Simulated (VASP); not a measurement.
# BN (R3m) in VASP: further runs

BN is run at these levels: LDA; tasks: single point, relaxation of the atoms.

All numbers are computed with VASP 6.6.1; they aren't measurements. Logs are shortened: lines on timing, memory, paths and dates and some standing lists are left out, and cuts for length are marked.

## (1) The cell of the first run

The structure is trigonal, space group R3m (No. 160). Conventional cell: a = 2.557 Å, b = 2.557 Å, c = 6.349 Å, α = 90.00°, β = 90.00°, γ = 120.00°. B (site symmetry 3m) has 4 N at 1.57 to 1.59 Å within 2.1 Å. Within 2.1 Å of N (site symmetry 3m) lie 4 B at 1.57 to 1.59 Å.

## (2) Single point, LDA (strained cell)

Input file INCAR:

```
PREC = Accurate
ENCUT = 600
EDIFF = 1E-6
ISMEAR = 0
SIGMA = 0.02
LREAL = False
LASPH = True
NELM = 120
ALGO = Normal
ISIF = 2
LWAVE = False
LCHARG = False
GGA = CA
NBANDS = 11
GGA_COMPAT = False
```

Input file KPOINTS:

```
regular mesh
0
Gamma
  9 9 9
```

Input file POSCAR:

```
BN
1.0
    0.0167044556      1.8245079730      1.8245079730
    1.8245079730      0.0167044556      1.8245079730
    1.8245079730      1.8245079730      0.0167044556
B N
1 1
Direct
   -0.0000004545     -0.0000004545     -0.0000004545
    0.2500004545      0.2500004545      0.2500004545
```

Potentials or basis: VASP PAW LDA potentials, release 64 (B, N).

Run with:

```bash
$ cat potpaw_LDA.64/B/POTCAR potpaw_LDA.64/N/POTCAR > POTCAR
$ mpirun -np 1 vasp_std > vasp.out
```

OUTCAR:

```text
PREC = Accurate
   ENCUT = 600
   EDIFF = 1E-6
   ISMEAR = 0
   LREAL = False
   LASPH = True
   NELM = 120
   ISIF = 2
   GGA = CA

 ion  position               nearest neighbor table
   1  1.000  1.000  1.000-   2 1.57   2 1.57   2 1.57   2 1.59
   2  0.250  0.250  0.250-   1 1.57   1 1.57   1 1.57   1 1.59

  LATTYP: Found a trigonal (rhomboedric) cell.
 ALAT       =     2.5802979917
 COS(alpha) =     0.5091342557

  Lattice vectors:

 A1 = (   0.0167044556,   1.8245079730,   1.8245079730)
 A2 = (   1.8245079730,   0.0167044556,   1.8245079730)
 A3 = (   1.8245079730,   1.8245079730,   0.0167044556)

Analysis of symmetry for initial positions (statically):
=====================================================================
 Subroutine PRICEL returns:
 Original cell was already a primitive cell.

 Routine SETGRP: Setting up the symmetry group for a
 trigonal (rhombohedral) supercell.

 Subroutine GETGRP returns: Found  6 space group operations
 (whereof  6 operations were pure point group operations)
 out of a pool of 12 trial point group operations.

The static configuration has the point symmetry C_3v.

Analysis of symmetry for dynamics (positions and initial velocities):
=====================================================================
 Subroutine PRICEL returns:
 Original cell was already a primitive cell.

 Routine SETGRP: Setting up the symmetry group for a
 trigonal (rhombohedral) supercell.

 Subroutine GETGRP returns: Found  6 space group operations
 (whereof  6 operations were pure point group operations)
 out of a pool of 12 trial point group operations.

The dynamic configuration has the point symmetry C_3v.

 Subroutine INISYM returns: Found  6 space group operations
 (whereof  6 operations are pure point group operations),
 and found     1 'primitive' translations

----------------------------------------------------------------------------------------

                                     Primitive cell

  volume of cell :      11.9801

  direct lattice vectors                    reciprocal lattice vectors
     0.016704456  1.824507973  1.824507973    -0.277839081  0.275318378  0.275318378
     1.824507973  0.016704456  1.824507973     0.275318378 -0.277839081  0.275318378
     1.824507973  1.824507973  0.016704456     0.275318378  0.275318378 -0.277839081

  length of vectors
     2.580297992  2.580297992  2.580297992     0.478325175  0.478325175  0.478325175

  position of ions in fractional coordinates (direct lattice)
     0.999999546  0.999999546  0.999999546
     0.250000454  0.250000454  0.250000454

  ion indices of the primitive-cell ions
   primitive index   ion index
                 1           1
                 2           2

----------------------------------------------------------------------------------------

 KPOINTS: regular mesh

Automatic generation of k-mesh.
 Grid dimensions read from file:
 generate k-points for:    9    9    9

 Generating k-lattice:

  Cartesian coordinates                     Fractional coordinates (reciprocal lattice)
    -0.030871009  0.030590931  0.030590931     0.111111111  0.000000000 -0.000000000
     0.030590931 -0.030871009  0.030590931     0.000000000  0.111111111 -0.000000000
     0.030590931  0.030590931 -0.030871009     0.000000000  0.000000000  0.111111111

  Length of vectors
     0.053147242  0.053147242  0.053147242

  Shift w.r.t. Gamma in fractional coordinates (k-lattice)
     0.000000000  0.000000000  0.000000000

 Subroutine IBZKPT returns following result:
 ===========================================

 Found     85 irreducible k-points:

 Following reciprocal coordinates:
            Coordinates               Weight
  0.000000  0.000000  0.000000      1.000000
  0.111111  0.000000  0.000000      6.000000
  0.222222  0.000000  0.000000      6.000000
  0.333333  0.000000 -0.000000      6.000000
  0.444444  0.000000  0.000000      6.000000
  0.111111  0.111111  0.000000      6.000000
[... 16 lines left out ...]
 -0.333333  0.333333  0.000000      6.000000
  0.444444  0.444444  0.000000      6.000000
 [... further k-points ...]
   k-points           NKPTS =     85   k-points in BZ     NKDIM =     85   number of bands    NBANDS=     11
   number of dos      NEDOS =    301   number of ions     NIONS =      2
   total plane-waves  NPLWV =  13824
   dimension x,y,z NGX =    24 NGY =   24 NGZ =   24
   dimension x,y,z NGXF=    48 NGYF=   48 NGZF=   48
   ions per type =               1   1
   NGX,Y,Z   is equivalent  to a cutoff of  15.46, 15.46, 15.46 a.u.
   NGXF,Y,Z  is equivalent  to a cutoff of  30.93, 30.93, 30.93 a.u.
 SYSTEM =  unknown system
   PREC   = accura    normal or accurate (medium, high low for compatibility)
   ISTART =      0    job   : 0-new  1-cont  2-samecut
   ICHARG =      2    charge: 1-file 2-atom 10-const
   ISPIN  =      1    spin polarized calculation?
   LNONCOLLINEAR =      F non collinear calculations
   LSORBIT =      F    spin-orbit coupling
   LASPH  =      T    aspherical Exc in radial PAW
   ENCUT  =  600.0 eV  44.10 Ry    6.64 a.u.   5.15  5.15  5.15*2*pi/ulx,y,z
   NELM   =    120;   NELMIN=  2; NELMDL= -5     # of ELM steps
   EDIFF  = 0.1E-05   stopping-criterion for ELM
   LREAL  =      F    real-space projection
   EDIFFG = 0.1E-04   stopping-criterion for IOM
   NSW    =      0    number of steps for IOM
   IBRION =     -1    ionic relax: 0-MD 1-quasi-New 2-CG
   NFREE  =      0    steps in history (QN), initial steepest desc. (CG)
   ISIF   =      2    stress and relaxation
   ISYM   =      2    0-nonsym 1-usesym 2-fastsym
   POTIM  = 0.5000    time-step for ionic-motion
   TEBEG  =    0.0;   TEEND  =   0.0 temperature during run
   PSTRESS=    0.0 pullay stress
   NELECT =       8.0000    total number of electrons
   NUPDOWN=      -1.0000    fix difference up-down
   EMIN   =  10.00;   EMAX   =-10.00  energy-range for DOS
   EFERMI =   0.00;   METHOD = LEGACY
   ISMEAR =     0;   SIGMA  =   0.02  broadening in eV -4-tet -1-fermi 0-gaus
   EFERMI_NEDOS =   21; number of points for ismear=-14 and -15
   IALGO  =     38    algorithm
   IMIX   =      4    mixing-type and parameters
     AMIX     =   0.40;   BMIX     =  1.00
     AMIX_MAG =   1.60;   BMIX_MAG =  1.00
  volume/ion in A,a.u.               =       5.99        40.42
  Fermi-wavevector in a.u.,A,eV,Ry     =   1.430927  2.704060 27.858648  2.047553
  Thomas-Fermi vector in A             =   2.550719
   LORBIT       =      0    0 simple, 1 ext, 2 COOP (PROOUT), +10 PAW based schemes
   GGA     = CA    functional components
   LHFCALC =     F    Hartree Fock is set to
   AEXX    =    0.0000 exact exchange contribution
   IVDW    =     0    specifies the selected vdW correction
   LEPSILON=     F    determine dielectric tensor
   LRPA    =     F    only Hartree local field effects (RPA)
 non-spin polarized calculation
 Gauss-broadening in eV      SIGMA  =   0.02
  energy-cutoff  :      600.00
  volume of cell :       11.98
 maximum number of plane-waves:       411
 NGX is ok and might be reduce to    24

 number of electron       8.0000000 magnetization

 Free energy of the ion-electron system (eV)
  ---------------------------------------------------
  ext. energy  EPLUGINS =         0.00000000
  ---------------------------------------------------
  free energy    TOTEN  =       -19.38957668 eV

  energy without entropy =      -19.38957668  energy(sigma->0) =      -19.38957668

 E-fermi :   7.3676     XC(G=0): -13.0363

 val. band max:        7.2284681190   @ k =   0.0000   0.0000   0.0000
 cond. band min:      11.6855771575   @ k =   0.4444   0.4444   0.0000
 fundamental gap:      4.4571090385
 Fermi energy:         7.3676357080

 k-point     1 :       0.0000    0.0000    0.0000
  band No.  band energies     occupation
      1     -12.6985      2.00000
      2       7.1721      2.00000
      3       7.2285      2.00000
      4       7.2285      2.00000
      5      15.5323      0.00000
      6      15.9498      0.00000
      7      15.9498      0.00000
      8      17.4766      0.00000
      9      31.4322      0.00000
     10      34.8256      0.00000
     11      34.8257      0.00000

 k-point     2 :       0.1111    0.0000    0.0000
  band No.  band energies     occupation
      1     -12.3990      2.00000
      2       5.7341      2.00000
      3       6.8716      2.00000
      4       6.9133      2.00000
      5      15.9142      0.00000
      6      16.2902      0.00000
      7      16.4118      0.00000
      8      18.4379      0.00000
      9      31.0212      0.00000
     10      31.7598      0.00000
     11      31.9478      0.00000

 k-point     3 :       0.2222    0.0000    0.0000
  band No.  band energies     occupation
      1     -11.5212      2.00000
      2       2.6697      2.00000
      3       6.2244      2.00000
      4       6.2451      2.00000
      5      16.4561      0.00000
      6      17.0341      0.00000
      7      17.2775      0.00000
      8      20.1916      0.00000
      9      30.1443      0.00000
     10      30.4337      0.00000
     11      30.6628      0.00000
[... 267 lines left out ...]
 k-point    23 :      -0.3333    0.3333    0.0000
  band No.  band energies     occupation
      1      -7.3139      2.00000
      2      -1.1035      2.00000
      3      -0.0693      2.00000
      4       3.7007      2.00000
      5      14.7742      0.00000
      6      21.2155      0.00000
      7      21.5770      0.00000
      8      23.0025      0.00000
      9      24.9872      0.00000
     10      31.8350      0.00000
     11      33.4141      0.00000

 k-point    24 :       0.4444    0.4444    0.0000
  band No.  band energies     occupation
      1      -7.5026      2.00000
      2      -1.1324      2.00000
      3       2.3713      2.00000
      4       2.5348      2.00000
      5      11.6856      0.00000
      6      16.3924      0.00000
      7      24.3559      0.00000
      8      24.4043      0.00000
      9      27.2999      0.00000
     10      33.8918      0.00000
     11      40.6985      0.00000

 [... further k-points ...]

------------------------ aborting loop because EDIFF is reached ----------------------------------------

  FORCE on cell =-STRESS in cart. coord.  units (eV):
  Direction    XX          YY          ZZ          XY          YZ          ZX
  --------------------------------------------------------------------------------------
  -------------------------------------------------------------------------------------
  Total       -1.1423895     -1.1423895     -1.1423895     -0.2932858     -0.2932858     -0.2932858
  in kB     -152.7787677   -152.7787677   -152.7787677    -39.2229094    -39.2229094    -39.2229094
  external PRESSURE =    -152.7787677 kB  Pullay stress =       0.0000000 kB

 VOLUME and BASIS-vectors are now :
 -----------------------------------------------------------------------------
  energy-cutoff  :      600.00
  volume of cell :       11.98
      direct lattice vectors                 reciprocal lattice vectors
     0.016704456  1.824507973  1.824507973    -0.277839081  0.275318378  0.275318378
     1.824507973  0.016704456  1.824507973     0.275318378 -0.277839081  0.275318378
     1.824507973  1.824507973  0.016704456     0.275318378  0.275318378 -0.277839081

 POSITION                                       TOTAL-FORCE (eV/Angst)
 -----------------------------------------------------------------------------------
      3.66572      3.66572      3.66572         0.002447      0.002447      0.002447
      0.91643      0.91643      0.91643        -0.002447     -0.002447     -0.002447
 -----------------------------------------------------------------------------------
    total drift:                               -0.000110     -0.000110     -0.000110

  FREE ENERGIE OF THE ION-ELECTRON SYSTEM (eV)
  ---------------------------------------------------
  free  energy   TOTEN  =       -19.3895766807 eV

  energy  without entropy=      -19.3895766807  energy(sigma->0) =      -19.38957668
```

Wall time 14 s (1 thread of Intel Xeon (Emerald Rapids), shared host); peak memory 0.13 GiB.

Results:

```
Free energy            : -19.3896 eV
Pressure               : -15.3 GPa
Largest force          : 0.004 eV/Å
Band gap on the k mesh : 4.46 eV (least direct gap 8.30 eV)
```

Forces in eV/Å, atoms in the order of the input:
```
B    0.002  0.002  0.002
N   -0.002 -0.002 -0.002
```

Caveat: the cell differs from its parent crystal (strained cell); the cell stands under tension.

## (3) Single point, LDA

This run uses another cell than the first one, of 5.84 Å³/atom.

Input file INCAR:

```
  ALGO = Normal
  EDIFF = 1E-6
  ENCUT = 600
  GGA = CA
  GGA_COMPAT = F
  ISIF = 2
  ISMEAR = 0
  LASPH = T
  LCHARG = T
  LELF = T
  LREAL = F
  LVHAR = T
  LWAVE = F
  NBANDS = 11
  NELM = 120
  PREC = Accurate
  SIGMA = 0.01
```

Input file KPOINTS:

```
k-points
0
Gamma
  9 9 9
```

Input file POSCAR:

```
BN
1.0
   -0.0138683940      1.7939351234      1.7939351234
    1.7939351234     -0.0138683940      1.7939351234
    1.7939351234      1.7939351234     -0.0138683940
B N
1 1
Direct
   -0.0000914093     -0.0000914093     -0.0000914093
    0.2500914093      0.2500914093      0.2500914093
```

Potentials or basis: VASP PAW LDA potentials, release 64 (B, N).

Run with:

```bash
$ cat potpaw_LDA.64/B/POTCAR potpaw_LDA.64/N/POTCAR > POTCAR
$ mpirun -np 1 vasp_std > vasp.out
```

Run time: 14 s. Hardware: 1 thread of Intel Xeon 8481C, shared host; peak memory 0.12 GiB.

The run converged. Its results:

```
Free energy            : -19.4103 eV
Pressure               : -6.1 GPa
Largest force          : 0.005 eV/Å
Band gap on the k mesh : 4.47 eV (least direct gap 8.60 eV)
```

Forces in eV/Å, atoms in the order of the input:
```
B   -0.003 -0.003 -0.003
N    0.003  0.003  0.003
```

Stress tensor (GPa, compression positive):
```
-6.12  3.55  3.55
 3.55 -6.12  3.55
 3.55  3.55 -6.12
```

Levels at points of the mesh, in eV from the valence-band top:
```tsv
k point	band 1	band 2	band 3	band 4	band 5	band 6	band 7	band 8
(0.00, 0.00, 0.00)	-20.23	-0.06	-0.06	0.00	8.60	8.60	8.86	10.62
```

Caveat: the cell stands under tension.

(Continued in part 2 of 2.)
